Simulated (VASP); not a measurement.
# CdO (Fm-3m) in VASP: a series of runs

The runs below take CdO through single point, with PBE exchange alone, RPBE+D3(BJ).

Program: VASP 6.6.1. These are calculated values, not measurements. Logs are shortened: lines on timing, memory, paths and dates and some standing lists are left out, and cuts for length are marked.

**1. The cell of the first run**

It takes space group Fm-3m (No. 225, cubic). Conventional cell: a = 4.699 Å, b = 4.699 Å, c = 4.699 Å, α = 90.00°, β = 90.00°, γ = 90.00°. Cd (site symmetry m-3m) has 6 O at 2.35 Å within 3.1 Å. O (site symmetry m-3m) has 6 Cd at 2.35 Å within 3.1 Å.

**2. Single point, PBE exchange alone**

Contents of INCAR:

```
SYSTEM = CdO
  PREC = Accurate
  ENCUT = 600
  EDIFF = 1E-6
  ISMEAR = -1
  SIGMA = 0.05
  LREAL = .False.
  LASPH = .True.
  NELM = 120
  ALGO = Normal
  ISIF = 2
  LWAVE = .False.
  LCHARG = .True.
  GGA = PE
  ALDAC = 0.0
  AGGAC = 0.0
  LELF = .True.
  LVHAR = .True.
  NBANDS = 16
  GGA_COMPAT = .False.
```

Contents of KPOINTS:

```
Automatic mesh
0
Gamma
  10 10 10
  0 0 0
```

Contents of POSCAR:

```
CdO
1.0
    0.0000000000      2.3495000000      2.3495000000
    2.3495000000      0.0000000000      2.3495000000
    2.3495000000      2.3495000000      0.0000000000
Cd O
1 1
Direct
    0.0000000000      0.0000000000      0.0000000000
    0.5000000000      0.5000000000      0.5000000000
```

Potentials or basis: VASP PAW PBE potentials, release 64 (Cd, O).

Command:

```
> cat potpaw_PBE.64/Cd/POTCAR potpaw_PBE.64/O/POTCAR > POTCAR
> mpirun -np 1 vasp_std > vasp.out
```

OUTCAR:

```text
SYSTEM = CdO
   PREC = Accurate
   ENCUT = 600
   EDIFF = 1E-6
   ISMEAR = -1
   LREAL = .False.
   LASPH = .True.
   NELM = 120
   ISIF = 2
   GGA = PE

 ion  position               nearest neighbor table
   1  0.000  0.000  0.000-   2 2.35   2 2.35   2 2.35   2 2.35   2 2.35   2 2.35
   2  0.500  0.500  0.500-   1 2.35   1 2.35   1 2.35   1 2.35   1 2.35   1 2.35

  LATTYP: Found a face centered cubic cell.
 ALAT       =     4.6990000000

  Lattice vectors:

 A1 = (   0.0000000000,   2.3495000000,   2.3495000000)
 A2 = (   2.3495000000,   0.0000000000,   2.3495000000)
 A3 = (   2.3495000000,   2.3495000000,   0.0000000000)

Analysis of symmetry for initial positions (statically):
=====================================================================
 Subroutine PRICEL returns:
 Original cell was already a primitive cell.

 Routine SETGRP: Setting up the symmetry group for a
 face centered cubic supercell.

 Subroutine GETGRP returns: Found 48 space group operations
 (whereof 48 operations were pure point group operations)
 out of a pool of 48 trial point group operations.

The static configuration has the point symmetry O_h .

Analysis of symmetry for dynamics (positions and initial velocities):
=====================================================================
 Subroutine PRICEL returns:
 Original cell was already a primitive cell.

 Routine SETGRP: Setting up the symmetry group for a
 face centered cubic supercell.

 Subroutine GETGRP returns: Found 48 space group operations
 (whereof 48 operations were pure point group operations)
 out of a pool of 48 trial point group operations.

The dynamic configuration has the point symmetry O_h .

 Subroutine INISYM returns: Found 48 space group operations
 (whereof 48 operations are pure point group operations),
 and found     1 'primitive' translations

----------------------------------------------------------------------------------------

                                     Primitive cell

  volume of cell :      25.9392

  direct lattice vectors                    reciprocal lattice vectors
     0.000000000  2.349500000  2.349500000    -0.212811236  0.212811236  0.212811236
     2.349500000  0.000000000  2.349500000     0.212811236 -0.212811236  0.212811236
     2.349500000  2.349500000  0.000000000     0.212811236  0.212811236 -0.212811236

  length of vectors
     3.322694765  3.322694765  3.322694765     0.368599874  0.368599874  0.368599874

[... 79 lines left out ...]
   NELM   =    120;   NELMIN=  2; NELMDL= -5     # of ELM steps
   EDIFF  = 0.1E-05   stopping-criterion for ELM
   LREAL  =      F    real-space projection
   EDIFFG = 0.1E-04   stopping-criterion for IOM
   NSW    =      0    number of steps for IOM
   IBRION =     -1    ionic relax: 0-MD 1-quasi-New 2-CG
   NFREE  =      0    steps in history (QN), initial steepest desc. (CG)
   ISIF   =      2    stress and relaxation
   ISYM   =      2    0-nonsym 1-usesym 2-fastsym
   POTIM  = 0.5000    time-step for ionic-motion
   TEBEG  =    0.0;   TEEND  =   0.0 temperature during run
   PSTRESS=    0.0 pullay stress
   NELECT =      18.0000    total number of electrons
   NUPDOWN=      -1.0000    fix difference up-down
   EMIN   =  10.00;   EMAX   =-10.00  energy-range for DOS
   EFERMI =   0.00;   METHOD = LEGACY
   ISMEAR =    -1;   SIGMA  =   0.05  broadening in eV -4-tet -1-fermi 0-gaus
   EFERMI_NEDOS =   21; number of points for ismear=-14 and -15
   IALGO  =     38    algorithm
   IMIX   =      4    mixing-type and parameters
     AMIX     =   0.40;   BMIX     =  1.00
     AMIX_MAG =   1.60;   BMIX_MAG =  1.00
  volume/ion in A,a.u.               =      12.97        87.52
  Fermi-wavevector in a.u.,A,eV,Ry     =   1.449373  2.738918 28.581522  2.100683
  Thomas-Fermi vector in A             =   2.567107
   LORBIT       =      0    0 simple, 1 ext, 2 COOP (PROOUT), +10 PAW based schemes
   GGA     = PE    functional components
   LHFCALC =     F    Hartree Fock is set to
   AEXX    =    0.0000 exact exchange contribution
   IVDW    =     0    specifies the selected vdW correction
   LEPSILON=     F    determine dielectric tensor
   LRPA    =     F    only Hartree local field effects (RPA)
 non-spin polarized calculation
  energy-cutoff  :      600.00
  volume of cell :       25.94
 maximum number of plane-waves:       893
   NGX = 13   NGY = 13   NGZ = 13

 number of electron      18.0000002 magnetization

 Free energy of the ion-electron system (eV)
  ---------------------------------------------------
  ext. energy  EPLUGINS =         0.00000000
  ---------------------------------------------------
  free energy    TOTEN  =        -5.33458919 eV

  energy without entropy =       -5.33405191  energy(sigma->0) =       -5.33432055

 E-fermi :   3.8101     XC(G=0):  -9.9422

 val. band max:        3.6444603180   @ k =   0.5000   0.0000   0.0000
 cond. band min:       4.3427960770   @ k =   0.1000   0.0000   0.0000
 fundamental gap:      0.6983357590
 Fermi energy:         3.8101074467

 k-point     1 :       0.0000    0.0000    0.0000
  band No.  band energies     occupation
      1     -13.6682      2.00000
      2      -3.0629      2.00000
      3      -3.0629      2.00000
      4      -3.0629      2.00000
      5      -2.7453      2.00000
      6      -2.7453      2.00000
[... 433 lines left out ...]
      3      -3.1188      2.00000
      4      -2.7667      2.00000
      5      -2.5986      2.00000
      6      -2.4702      2.00000
[... 8 lines left out ...]
     15      27.5756      0.00000
     16      28.1822      0.00000

 [... further k-points ...]

------------------------ aborting loop because EDIFF is reached ----------------------------------------

  FORCE on cell =-STRESS in cart. coord.  units (eV):
  Direction    XX          YY          ZZ          XY          YZ          ZX
  --------------------------------------------------------------------------------------
  -------------------------------------------------------------------------------------
  Total        4.0930370      4.0930370      4.0930370      0.0000000      0.0000000      0.0000000
  in kB      252.8132969    252.8132969    252.8132969      0.0000000      0.0000000      0.0000000
  external PRESSURE =     252.8132969 kB  Pullay stress =       0.0000000 kB

 VOLUME and BASIS-vectors are now :
 -----------------------------------------------------------------------------
  energy-cutoff  :      600.00
  volume of cell :       25.94
      direct lattice vectors                 reciprocal lattice vectors
     0.000000000  2.349500000  2.349500000    -0.212811236  0.212811236  0.212811236
     2.349500000  0.000000000  2.349500000     0.212811236 -0.212811236  0.212811236
     2.349500000  2.349500000  0.000000000     0.212811236  0.212811236 -0.212811236

 POSITION                                       TOTAL-FORCE (eV/Angst)
 -----------------------------------------------------------------------------------
      0.00000      0.00000      0.00000        -0.000000     -0.000000      0.000000
      2.34950      2.34950      2.34950         0.000000      0.000000     -0.000000
 -----------------------------------------------------------------------------------
    total drift:                                0.000000      0.000000      0.000000

  FREE ENERGIE OF THE ION-ELECTRON SYSTEM (eV)
  ---------------------------------------------------
  free  energy   TOTEN  =        -5.3345891865 eV

  energy  without entropy=       -5.3340519054  energy(sigma->0) =       -5.33432055
```

stdout:

```text
POSCAR found type information on POSCAR CdO
 POSCAR found :  2 types and       2 ions
 scaLAPACK will be used
 LDA part: xc-table for (Slater+PW92), standard interpolation
 POSCAR, INCAR and KPOINTS ok, starting setup
 FFT: planning ... GRIDC
 FFT: planning ... GRID_SOFT
 FFT: planning ... GRID
 WAVECAR not read
 entering main loop
```

It took 20 s on 1 thread of AMD EPYC 9R14 (Zen 4), shared host; peak memory 0.14 GiB.

What came out:

| Quantity | Value |
| --- | --- |
| Free energy | -5.3346 eV |
| Pressure | 25.3 GPa |
| Band gap on the k mesh | zero (bands 9 and 10 overlap by 0.29 eV) |

Caveat: the cell stands under pressure; semilocal functionals underestimate gaps, so a narrow gap can read as zero.

**3. Single point, RPBE+D3(BJ)**

This run uses another cell than the first one, of 13.23 Å³/atom.

Contents of INCAR:

```
PREC = Accurate ; ENCUT = 600
EDIFF = 1E-6 ; ISMEAR = -1
SIGMA = 0.05 ; LREAL = False
LASPH = True ; NELM = 120
ALGO = Normal ; ISIF = 2
LWAVE = False ; LCHARG = False
GGA = RP ; IVDW = 12
NBANDS = 16 ; GGA_COMPAT = False
```

Contents of KPOINTS:

```
regular mesh
0
Gamma
  10 10 10
```

Contents of POSCAR:

```
CdO
1.0
    0.0000000000      2.3650600561      2.3650600561
    2.3650600561      0.0000000000      2.3650600561
    2.3650600561      2.3650600561      0.0000000000
Cd O
1 1
Direct
    0.0000000000      0.0000000000      0.0000000000
    0.5000000000      0.5000000000      0.5000000000
```

Potentials or basis: VASP PAW PBE potentials, release 64 (Cd, O).

Command:

```
> cat potpaw_PBE.64/Cd/POTCAR potpaw_PBE.64/O/POTCAR > POTCAR
> mpirun -np 1 vasp_std > vasp.out
```

It took 20 s on 1 thread of AMD EPYC 9R14 (Zen 4), shared host; peak memory 0.15 GiB.

It converged, with:

| Item | Value |
| --- | --- |
| Free energy | -9.3120 eV |
| Pressure | -11.9 GPa |
| Band gap on the k mesh | zero (bands 9 and 10 overlap by 0.39 eV) |
| Dispersion energy per atom | -1.203 eV |

Levels at points of the mesh, in eV from the Fermi level:
| k point | band 6 | band 7 | band 8 | band 9 | band 10 | band 11 | band 12 | band 13 |
| --- | --- | --- | --- | --- | --- | --- | --- | --- |
| (0.00, 0.00, 0.00) | -6.57 | -1.41 | -1.41 | -1.41 | -0.56 | 14.90 | 16.80 | 16.80 |
| (0.50, 0.00, 0.00) | -6.35 | -3.91 | -0.17 | -0.17 | 4.37 | 7.10 | 11.80 | 11.80 |
| (0.50, 0.50, 0.00) | -5.93 | -4.31 | -2.35 | -2.35 | 3.75 | 8.40 | 11.05 | 13.15 |

Caveat: the cell stands under tension; semilocal functionals underestimate gaps, so a narrow gap can read as zero; the PAW data sets were made with another functional, which shifts forces and pressure a little.
